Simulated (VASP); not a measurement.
LaBi, 2 atoms in the cell. The structure is cubic, space group Fm-3m (No. 225). The conventional cell has a = 6.587 Å, b = 6.587 Å, c = 6.587 Å, α = 90.00°, β = 90.00°, γ = 90.00°. Within 4.3 Å of La (site symmetry m-3m) lie 6 Bi at 3.29 Å. Bi (site symmetry m-3m) has 6 La at 3.29 Å within 4.3 Å. 

| Property | Result |
| --- | --- |
| Program | VASP 6.6.1 |
| Task | single point |
| Functional | PBEsol |
| Potentials or basis | VASP PAW PBE potentials, release 64 (La, Bi_d) |
| Cutoff | 500 eV |
| k mesh | 10 × 10 × 10 |
| Occupations | gaussian, width 0.05 eV |
| Spin | no spin polarisation |
| Dipole correction | no |
| Further INCAR settings | ALGO = Normal; EDIFF = 1e-06; NBANDS = 20 |

Potentials or basis: VASP PAW PBE potentials, release 64 (La, Bi_d).

Launch:

```console
$ cat potpaw_PBE.64/La/POTCAR potpaw_PBE.64/Bi_d/POTCAR > POTCAR
$ mpirun -np 1 vasp_std > vasp.out
```

Hardware: 1 thread of Intel Xeon 8481C (shared host).

Problem. How long does it take, and how much memory?

Solution. Run time: 97 s on 1 thread of Intel Xeon 8481C, on a shared host, peak memory 0.25 GiB. Counts: scf iterations 14, k points 47.
